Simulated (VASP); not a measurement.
# AlN (R3m) in VASP: notebook, part 2 of 2

VASP 6.6.1. Earlier steps stand in the parts before.

**3. Single point, HSE06 (epitaxial 111 strain +1.0%)**

File POSCAR:

```
AlN
1.0
   -0.0193629625      2.1873622141      2.1873622141
    2.1873622141     -0.0193629625      2.1873622141
    2.1873622141      2.1873622141     -0.0193629625
Al N
1 1
Direct
   -0.0005535533     -0.0005535533     -0.0005535533
    0.2505535533      0.2505535533      0.2505535533
```

File INCAR.step1:

```
  PREC = Accurate
  ENCUT = 520
  EDIFF = 1E-5
  ISMEAR = 0
  SIGMA = 0.01
  LREAL = False
  LASPH = True
  NELM = 80
  ALGO = Normal
  ISIF = 2
  LWAVE = True
  LCHARG = False
  GGA = PE
  NBANDS = 11
```

File INCAR.step2:

```
  PREC = Accurate
  ENCUT = 520
  EDIFF = 1E-6
  ISMEAR = 0
  SIGMA = 0.01
  LREAL = False
  LASPH = True
  NELM = 80
  ALGO = Normal
  ISIF = 2
  LWAVE = False
  LCHARG = False
  GGA = PE
  LHFCALC = True
  HFSCREEN = 0.2079
  PRECFOCK = Normal
  ISTART = 1
  NBANDS = 11
```

File KPOINTS:

```
regular mesh
0
Gamma
  8 8 8
```

Potentials or basis: VASP PAW PBE potentials, release 64 (Al, N).

Run with:

```bash
> cat potpaw_PBE.64/Al/POTCAR potpaw_PBE.64/N/POTCAR > POTCAR
> cp INCAR.step1 INCAR
> mpirun -np 1 vasp_std > vasp.out
> cp INCAR.step2 INCAR
> mpirun -np 1 vasp_std > vasp.out
```

OUTCAR:

```text
PREC = Accurate
   ENCUT = 520
   EDIFF = 1E-6
   ISMEAR = 0
   LREAL = False
   LASPH = True
   NELM = 80
   ISIF = 2
   GGA = PE
   LHFCALC = True
   HFSCREEN = 0.2079
   PRECFOCK = Normal
   ISTART = 1

 ion  position               nearest neighbor table
   1  0.999  0.999  0.999-   2 1.89   2 1.91   2 1.91   2 1.91
   2  0.251  0.251  0.251-   1 1.89   1 1.91   1 1.91   1 1.91

  LATTYP: Found a trigonal (rhomboedric) cell.
 ALAT       =     3.0934579091
 COS(alpha) =     0.4911285597

  Lattice vectors:

 A1 = (  -0.0193629625,   2.1873622141,   2.1873622141)
 A2 = (   2.1873622141,  -0.0193629625,   2.1873622141)
 A3 = (   2.1873622141,   2.1873622141,  -0.0193629625)

Analysis of symmetry for initial positions (statically):
=====================================================================
 Subroutine PRICEL returns:
 Original cell was already a primitive cell.

 Routine SETGRP: Setting up the symmetry group for a
 trigonal (rhombohedral) supercell.

 Subroutine GETGRP returns: Found  6 space group operations
[... 181 lines left out ...]
  band No.  band energies     occupation
      1     -11.4855      2.00000
      2       4.8521      2.00000
      3       4.8521      2.00000
      4       4.9542      2.00000
      5      10.2570      0.00000
      6      18.8199      0.00000
      7      18.8199      0.00000
      8      19.1826      0.00000
      9      24.3228      0.00000
     10      24.3228      0.00000
     11      25.6519      0.00000
[... 309 lines left out ...]
 k-point    24 :       0.3750    0.1250    0.1250
  band No.  band energies     occupation
      1     -10.1467      2.00000
      2       0.6990      2.00000
      3       3.6633      2.00000
      4       4.6119      2.00000
      5      13.5656      0.00000
      6      16.4735      0.00000
      7      18.1386      0.00000
      8      18.6077      0.00000
      9      21.7410      0.00000
     10      24.6206      0.00000
     11      26.4232      0.00000

 [... further k-points ...]

------------------------ aborting loop because EDIFF is reached ----------------------------------------

  FORCE on cell =-STRESS in cart. coord.  units (eV):
  Direction    XX          YY          ZZ          XY          YZ          ZX
  --------------------------------------------------------------------------------------
  -------------------------------------------------------------------------------------
  Total       -0.5534446     -0.5534446     -0.5534446      0.2221964      0.2221964      0.2221964
  in kB      -41.8084490    -41.8084490    -41.8084490     16.7852152     16.7852152     16.7852152
  external PRESSURE =     -41.8084490 kB  Pullay stress =       0.0000000 kB

 VOLUME and BASIS-vectors are now :
 -----------------------------------------------------------------------------
  energy-cutoff  :      520.00
  volume of cell :       21.21
      direct lattice vectors                 reciprocal lattice vectors
    -0.019362963  2.187362214  2.187362214    -0.225572771  0.227587419  0.227587419
     2.187362214 -0.019362963  2.187362214     0.227587419 -0.225572771  0.227587419
     2.187362214  2.187362214 -0.019362963     0.227587419  0.227587419 -0.225572771

 POSITION                                       TOTAL-FORCE (eV/Angst)
 -----------------------------------------------------------------------------------
      4.35295      4.35295      4.35295        -0.001823     -0.001823     -0.001823
      1.09125      1.09125      1.09125         0.001823      0.001823      0.001823
 -----------------------------------------------------------------------------------
    total drift:                                0.000003      0.000003      0.000003

  FREE ENERGIE OF THE ION-ELECTRON SYSTEM (eV)
  ---------------------------------------------------
  free  energy   TOTEN  =       -17.3879209491 eV

  energy  without entropy=      -17.3879209491  energy(sigma->0) =      -17.38792095
```

OUTCAR.step1:

```text
PREC = Accurate
   ENCUT = 520
   EDIFF = 1E-5
   ISMEAR = 0
   LREAL = False
[... 559 lines left out ...]
      4.35295      4.35295      4.35295        -0.008188     -0.008188     -0.008188
      1.09125      1.09125      1.09125         0.008188      0.008188      0.008188
 -----------------------------------------------------------------------------------
    total drift:                                0.000052      0.000052      0.000052

  FREE ENERGIE OF THE ION-ELECTRON SYSTEM (eV)
  ---------------------------------------------------
  free  energy   TOTEN  =       -14.8441780119 eV

  energy  without entropy=      -14.8441780119  energy(sigma->0) =      -14.84417801
```

OSZICAR.step1:

```text
N       E                     dE             d eps       ncg     rms          rms(c)
DAV:   1     0.116590025322E+02    0.11659E+02   -0.39218E+03  1446   0.610E+02
DAV:   2    -0.162144001855E+02   -0.27873E+02   -0.26682E+02  1685   0.137E+02
DAV:   3    -0.171864259165E+02   -0.97203E+00   -0.97036E+00  1767   0.246E+01
DAV:   4    -0.171917842515E+02   -0.53583E-02   -0.53579E-02  1607   0.198E+00
DAV:   5    -0.171918506010E+02   -0.66350E-04   -0.66349E-04  1736   0.212E-01    0.854E+00
DAV:   6    -0.148533718018E+02    0.23385E+01   -0.11934E+01  1672   0.172E+01    0.281E+00
DAV:   7    -0.148507186563E+02    0.26531E-02   -0.16022E-01  1574   0.318E+00    0.204E+00
DAV:   8    -0.148455488098E+02    0.51698E-02   -0.28525E-02  1544   0.160E+00    0.583E-01
DAV:   9    -0.148441206597E+02    0.14282E-02   -0.40401E-03  1724   0.378E-01    0.233E-01
DAV:  10    -0.148441670694E+02   -0.46410E-04   -0.42691E-04  1538   0.133E-01    0.178E-02
DAV:  11    -0.148441781112E+02   -0.11042E-04   -0.11648E-05  1649   0.255E-02    0.156E-02
DAV:  12    -0.148441780119E+02    0.99349E-07   -0.48354E-07   787   0.538E-03
   1 F= -.14844178E+02 E0= -.14844178E+02  d E =-.690807E-15
```

It took 68 min on 1 thread of Oxide Virtual Turin-like, shared host; peak memory 0.23 GiB.

What came out:

- Free energy: -17.3879 eV
- Pressure: -4.2 GPa
- Largest force: 0.003 eV/Å
- Band gap on the k mesh: 4.46 eV (least direct gap 5.30 eV)

Forces on the atoms (eV/Å):
```
Al  -0.002 -0.002 -0.002
N    0.002  0.002  0.002
```

Stress tensor (GPa, compression positive):
```
-4.18  1.68  1.68
 1.68 -4.18  1.68
 1.68  1.68 -4.18
```

Caveat: the cell differs from its parent crystal (epitaxial 111 strain +1.0%); the cell stands under tension; the structure was generated, so it needn't be the stable form of AlN; the PAW data sets were made with another functional, which shifts forces and pressure a little.
